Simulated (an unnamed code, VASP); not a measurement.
## Two plane-wave programs on CdTe

File INCAR:

```
SYSTEM = CdTe
ALGO = Normal ; EDIFF = 1E-6
ENCUT = 520 ; GGA = PE
GGA_COMPAT = .FALSE. ; ISIF = 2
ISMEAR = -1 ; LASPH = .TRUE.
LCHARG = .FALSE. ; LNONCOLLINEAR = .TRUE.
LORBIT = 11 ; LORBMOM = .TRUE.
LREAL = .FALSE. ; LSORBIT = .TRUE.
LWAVE = .FALSE. ; MAGMOM = 0 0 0 0 0 0
NBANDS = 30 ; NELM = 150
PREC = Accurate ; SIGMA = 0.02
```

Contents of KPOINTS:

```
k-points
0
G
  6 6 6
  0 0 0
```

File POSCAR:

```
CdTe
1.0
    0.0000000000      3.2799012126      3.2799012126
    3.2799012126      0.0000000000      3.2799012126
    3.2799012126      3.2799012126      0.0000000000
Cd Te
1 1
Direct
    0.0000000000      0.0000000000      0.0000000000
    0.2500000000      0.2500000000      0.2500000000
```

Input for the unnamed code:

```yaml
crystal:
  lattice:
    - [0.0, 3.2799012126, 3.2799012126]
    - [3.2799012126, 0.0, 3.2799012126]
    - [3.2799012126, 3.2799012126, 0.0]
  atoms:
    - { symbol: Cd, position: [0.0, 0.0, 0.0] }
    - { symbol: Te, position: [0.25, 0.25, 0.25] }
kpoints:
  mp_grid: { grid: [6, 6, 6] }
  band_path:
    path:
      - [0.0, 0.0, 0.0]
      - [-0.5, -0.5, 0.0]
      - [-0.375, -0.375, 0.25]
      - [-0.375, 0.0, 0.375]
      - [0.0, 0.0, 0.5]
      - [-0.5, -0.25, 0.25]
    npoints: 1
hamiltonian:
  xc: pbe
scf:
  occupations: { method: fermi_dirac, width: 0.02 }
  n_extra_bands: 8
magnetization:
  noncollinear: true
  spin_orbit: true
output:
  forces: true
  stress: true
  eigenvalues: true
```

Alike in both runs: task single point; functional PBE; k mesh 6 × 6 × 6; occupations fermi-dirac, width 0.02 eV; non-collinear spin, spin-orbit coupling.

```csv
,VASP,unnamed code
version,VASP 6.6.1,unnamed code
potentials or method,"VASP PAW PBE potentials, release 64 (Cd, Te)","plane waves, PAW"
plane-wave cutoff (eV),520,420
valence electrons in the cell,18,36
```

|  | VASP | unnamed code | unnamed code less VASP |
| --- | --- | --- | --- |
| pressure (GPa) | 1.2 | 1.0 | -0.14 |

VASP's potentials hold 18 valence electrons a cell and the unnamed code's 36, so a difference there can come from the potentials and not from the codes.

How long it took:

|  | unnamed code | VASP |
| --- | --- | --- |
| wall time | 4.1 s | not given |
| run on | 2 threads | 1 core |
| processor | Intel Xeon 6975P-C (Granite Rapids) | Intel Xeon Platinum 8488C (Sapphire Rapids) |
| launch command | `dft run input.yaml --threads 2 --pin off --max-ram 4608MiB --backend cpu --events-out ev --progress --plain --runs-dir out` | `mpirun -np 1 vasp_ncl > vasp.out` |

Each time is that of a single run on a shared host, so it is rough. A time includes anything else that the run computed. The unnamed code was a development build. These times show the scale of the cost.
